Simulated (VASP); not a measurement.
**Al15GaO24: single point with PBEsol**

Crystal: Al15GaO24.

```
CELL_PARAMETERS angstrom
11.85482 0.00000 -0.02540
0.00000 11.70306 0.00000
-2.71521 0.00000 10.95292
ATOMIC_POSITIONS crystal
Al 0.40978 0.12458 0.10222
Al 0.40974 0.12442 0.60227
Al 0.41101 0.37470 0.10184
Al 0.41083 0.37492 0.60197
Al 0.41060 0.62530 0.10209
Al 0.40937 0.62540 0.60222
Al 0.41033 0.87516 0.10194
Al 0.40916 0.87504 0.60197
Al 0.15847 0.12325 0.15918
Al 0.15840 0.12339 0.65922
Al 0.16035 0.62705 0.15821
Al 0.15881 0.62583 0.66081
Al 0.15879 0.87529 0.15785
Al 0.15852 0.87576 0.66056
Al 0.09119 0.00085 0.39817
Al 0.09008 0.99978 0.89797
Al 0.08927 0.24872 0.39608
Al 0.08948 0.24863 0.89654
Al 0.09020 0.49990 0.39647
Al 0.08905 0.50116 0.89622
Al 0.09017 0.75024 0.89801
Al 0.90931 0.99965 0.10202
Al 0.90913 0.99970 0.60152
Al 0.90645 0.24754 0.10072
Al 0.90758 0.24866 0.60094
Al 0.90750 0.50107 0.60091
Al 0.90851 0.75154 0.10164
Al 0.90953 0.75021 0.60185
Al 0.65797 0.00010 0.15813
Al 0.65781 0.99976 0.65842
Al 0.65777 0.24976 0.15886
Al 0.65744 0.24968 0.65839
Al 0.65711 0.49971 0.15869
Al 0.65753 0.50012 0.65810
Al 0.65802 0.75008 0.15837
Al 0.65737 0.75022 0.65825
Al 0.34291 0.99969 0.34122
Al 0.34326 0.99978 0.84168
Al 0.34281 0.24897 0.34246
Al 0.34302 0.24934 0.84217
Al 0.34284 0.50060 0.34224
Al 0.34343 0.50045 0.84234
Al 0.34361 0.75059 0.34135
Al 0.34317 0.75019 0.84200
Al 0.59090 0.12474 0.39815
Al 0.59100 0.12489 0.89812
Al 0.59022 0.37472 0.39808
Al 0.59139 0.37484 0.89807
Al 0.59014 0.62515 0.39829
Al 0.59136 0.62504 0.89818
Al 0.59110 0.87518 0.39809
Al 0.59125 0.87496 0.89796
Al 0.84107 0.12440 0.34078
Al 0.84118 0.12421 0.84070
Al 0.84100 0.37461 0.34198
Al 0.84130 0.37406 0.83924
Al 0.83928 0.62512 0.34176
Al 0.84080 0.62634 0.83915
Al 0.84034 0.87543 0.34104
Al 0.84164 0.87514 0.84104
Ga 0.15909 0.37451 0.15546
Ga 0.15768 0.37474 0.65556
Ga 0.09045 0.74984 0.39796
Ga 0.90738 0.50157 0.10104
O 0.34005 0.12387 0.44561
O 0.34051 0.12422 0.94540
O 0.33851 0.37491 0.44565
O 0.33885 0.37493 0.94560
O 0.34021 0.62603 0.44523
O 0.34082 0.62543 0.94565
O 0.33916 0.87504 0.44509
O 0.33996 0.87518 0.94540
O 0.32757 0.12398 0.21727
O 0.32736 0.12412 0.71725
O 0.33114 0.37478 0.21922
O 0.33084 0.37488 0.71927
O 0.32844 0.62529 0.21691
O 0.32791 0.62527 0.71806
O 0.32791 0.87583 0.21676
O 0.32742 0.87549 0.71782
O 0.00352 0.12437 0.37059
O 0.00354 0.12413 0.87046
O 0.00511 0.37460 0.37215
O 0.00530 0.37485 0.87182
O 0.00015 0.62088 0.36952
O 0.00337 0.62586 0.87057
O 0.00140 0.87947 0.37026
O 0.00430 0.87497 0.87115
O 0.16133 0.99950 0.05436
O 0.16146 0.99915 0.55499
O 0.16384 0.24409 0.05174
O 0.16258 0.24460 0.55182
O 0.16250 0.50511 0.05168
O 0.16304 0.50530 0.55224
O 0.16328 0.75135 0.05356
O 0.16495 0.75069 0.55965
O 0.83687 0.00023 0.44526
O 0.83828 0.99972 0.94522
O 0.83767 0.24926 0.44446
O 0.83758 0.24956 0.94381
O 0.83566 0.49973 0.44527
O 0.83436 0.50027 0.93922
O 0.83837 0.75036 0.44530
O 0.83784 0.75017 0.94482
O 0.17371 0.99932 0.28308
O 0.17344 0.99945 0.78351
O 0.17497 0.24519 0.28484
O 0.17441 0.24569 0.78447
O 0.17490 0.50440 0.28441
O 0.17447 0.50409 0.78477
O 0.17635 0.75108 0.27960
O 0.17389 0.75051 0.78426
O 0.82583 0.00020 0.21632
O 0.82649 0.99975 0.71663
O 0.82589 0.24963 0.21705
O 0.82614 0.24953 0.71658
O 0.82342 0.49968 0.22060
O 0.82569 0.50029 0.71584
O 0.82607 0.75006 0.21676
O 0.82643 0.75020 0.71637
O 0.49590 0.00001 0.12844
O 0.49540 0.99957 0.62863
O 0.49552 0.24941 0.12834
O 0.49522 0.24940 0.62837
O 0.49559 0.50002 0.12844
O 0.49522 0.50045 0.62821
O 0.49587 0.75030 0.12851
O 0.49498 0.75036 0.62851
O 0.50556 0.99983 0.37158
O 0.50587 0.99985 0.87154
O 0.50515 0.24949 0.37210
O 0.50569 0.24990 0.87192
O 0.50522 0.49999 0.37202
O 0.50610 0.49993 0.87205
O 0.50550 0.75049 0.37147
O 0.50588 0.75005 0.87170
O 0.66200 0.12516 0.05467
O 0.66150 0.12484 0.55485
O 0.66156 0.37483 0.05500
O 0.66072 0.37470 0.55470
O 0.66186 0.62469 0.05506
O 0.66117 0.62530 0.55463
O 0.66177 0.87497 0.05467
O 0.66144 0.87494 0.55474
O 0.67291 0.12473 0.28270
O 0.67316 0.12455 0.78271
O 0.67226 0.37406 0.28301
O 0.67276 0.37438 0.78197
O 0.67208 0.62581 0.28304
O 0.67264 0.62581 0.78195
O 0.67320 0.87506 0.28278
O 0.67352 0.87502 0.78273
O 0.99486 0.12448 0.12796
O 0.99486 0.12474 0.62803
O 0.99352 0.37041 0.12823
O 0.99048 0.37490 0.62704
O 0.99837 0.63009 0.12901
O 0.99505 0.62502 0.62792
O 0.99549 0.87533 0.12829
O 0.99526 0.87499 0.62832
```

| Property | Result |
| --- | --- |
| Program | VASP 6.6.1 |
| Task | single point |
| Functional | PBEsol |
| Potentials or basis | VASP PAW PBE potentials, release 64 (Al, Ga_d, O) |
| Cutoff | 520 eV |
| k mesh | 1 × 1 × 1, shifted |
| Occupations | fermi-dirac, width 0.05 eV |
| Spin | no spin polarisation |
| Dipole correction | no |
| Further INCAR settings | LREAL = Auto; ALGO = Normal; EDIFF = 1e-06; NBANDS = 490 |

```
Pressure               : 0.2 GPa
Largest force          : 0.038 eV/Å
Band gap on the k mesh : 5.51 eV
```

Stress tensor (GPa, compression positive):
```
0.05 0.01 0.09
0.01 0.28 0.00
0.09 0.00 0.21
```

Levels at points of the mesh, in eV from the valence-band top:
| k point | band 400 | band 401 | band 402 | band 403 | band 404 | band 405 | band 406 | band 407 | band 408 | band 409 |
| --- | --- | --- | --- | --- | --- | --- | --- | --- | --- | --- |
| (0.50, 0.50, 0.50) | -0.03 | -0.02 | -0.01 | 0.00 | 0.00 | 5.51 | 5.74 | 5.89 | 6.11 | 6.18 |

Run time: 3.6 min on 1 × NVIDIA H100 80GB with 1 thread of AMD EPYC 7R13 Processor (Zen 3), on a shared host, peak memory 2.1 GiB.

Caveat: the k points lie up to 0.57 Å⁻¹ apart; the PAW data sets were made with another functional, which shifts forces and pressure a little; a shifted mesh leaves out Γ, where band edges can lie. A k mesh can miss the band edges.
